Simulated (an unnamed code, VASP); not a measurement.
One calculation of TiH, two programs

File INCAR:

```
PREC = Accurate
ENCUT = 520
EDIFF = 1E-6
ISMEAR = 0
SIGMA = 0.15
LREAL = F
LASPH = T
NELM = 80
ALGO = Normal
ISIF = 2
LWAVE = F
LCHARG = F
NBANDS = 14
```

File KPOINTS:

```
regular mesh
0
Gamma
  18 18 18
```

The input POSCAR:

```
TiH
1.0
    0.0000000000      2.0516219871      2.0516219871
    2.1474327339      0.0000000000      2.0516219871
    2.1474327339      2.0516219871      0.0000000000
Ti H
1 1
Direct
    0.0000000000      0.0000000000      0.0000000000
    0.5000000000      0.5000000000      0.5000000000
```

Input for the unnamed code:

```yaml
crystal:
  lattice:
    - [0.0, 2.0516219871, 2.0516219871]
    - [2.1474327339, 0.0, 2.0516219871]
    - [2.1474327339, 2.0516219871, 0.0]
  atoms:
    - { symbol: Ti, position: [0.0, 0.0, 0.0] }
    - { symbol: H, position: [0.5, 0.5, 0.5] }
basis:
  ecutwfc: 520.0
kpoints:
  mp_grid: { grid: [18, 18, 18] }
hamiltonian:
  xc: lda
scf:
  occupations: { method: gaussian, width: 0.15 }
output:
  forces: true
  stress: true
  eigenvalues: true
```

Change from the starting cell: mode 4 frozen in at +0.000 Å, normal strain along x +0.0467.

Alike in both runs: task single point; functional LDA; k mesh 18 × 18 × 18; occupations gaussian, width 0.15 eV; no spin polarisation.

|  | VASP | unnamed code |
| --- | --- | --- |
| version | VASP 6.6.1 | unnamed code |
| potentials or method | VASP PAW LDA potentials, release 64 (Ti_sv, H) | scalar-relativistic, plane waves, PAW |
| plane-wave cutoff (eV) | 520 | 520 |
| valence electrons in the cell | 13 | 13 |

```tsv
	VASP	unnamed code	unnamed code less VASP
gap on the k mesh at the Fermi level (eV)	none	none	-
pressure (GPa)	-6.6	-6.7	-0.12
traceless stress, the component that is largest in VASP (GPa)	0.44	0.45	+0.007
```

LDA's correlation is that of Perdew and Zunger in VASP and of Perdew and Wang (1992) in the unnamed code. A gap of «none» marks a metal or a gap that the smearing closes.

Time and hardware:

|  | unnamed code | VASP |
| --- | --- | --- |
| wall time | 4.1 s | not given |
| run on | 1 thread | 1 core |
| processor | AMD EPYC 9R45 (Zen 5) | Intel Xeon 8259CL |
| launch command | `dft run input.yaml --threads 1 --pin off --max-ram 2048MiB --backend cpu --events-out ev --progress --plain --runs-dir out` | `mpirun -np 1 vasp_std > vasp.out` |

Each time is that of a single run on a shared host, so it is rough. A time includes anything else that the run computed. The unnamed code was a development build. These times show the scale of the cost.
